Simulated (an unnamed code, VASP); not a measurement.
**One calculation of MoSe2, two programs**

```xyz
3
Lattice="3.3260 0.0000 0.0000 -1.6630 2.8804 0.0000 0.0000 0.0000 32.6833" Properties=species:S:1:pos:R:3 pbc="T T T"
Se    0.0000    1.9203   14.7533
Se    0.0000    1.9203   17.9293
Mo    0.0000    0.0000   16.3412
```

Alike in both runs: task single point; functional PBE; dispersion D3(BJ); k mesh 9 × 9 × 1; occupations gaussian, width 0.02 eV; no spin polarisation.

|  | VASP | unnamed code |
| --- | --- | --- |
| version | VASP 6.6.1 | unnamed code |
| potentials or method | VASP PAW PBE potentials, release 64 (Se, Mo_sv), cutoff 400 eV | scalar-relativistic, plane waves, PAW |
| valence electrons in the cell | 26 | 46 |

|  | VASP | unnamed code | unnamed code less VASP |
| --- | --- | --- | --- |
| gap on the k mesh at the Fermi level (eV) | 1.22 | 1.23 | +0.006 |
| least direct gap on the mesh (eV) | 1.32 | 1.32 | +0.001 |
| rms of the force components (eV/Å) | 0.630 | 0.608 | -0.0225 |

VASP's potentials hold 26 valence electrons a cell and the unnamed code's 46, so a difference there can come from the potentials and not from the codes. The unnamed code's warnings: structure snapped to symmetry.

Run times:

|  | VASP | unnamed code |
| --- | --- | --- |
| wall time | not given | 10 s |
| run on | 1 core | 2 threads |
| processor | Intel Xeon Platinum 8259CL (Skylake/Cascade Lake) | Arm Neoverse N1 |
| launch command | `mpirun -np 1 vasp_std > vasp.out` | `dft run input.yaml --threads 2 --pin off --max-ram 6144MiB --backend cpu --events-out ev --progress --plain --runs-dir out` |

Each run was timed once on a shared host, so it is rough. A time includes anything else that the run computed. The unnamed code was a development build. These times show the scale of the cost.
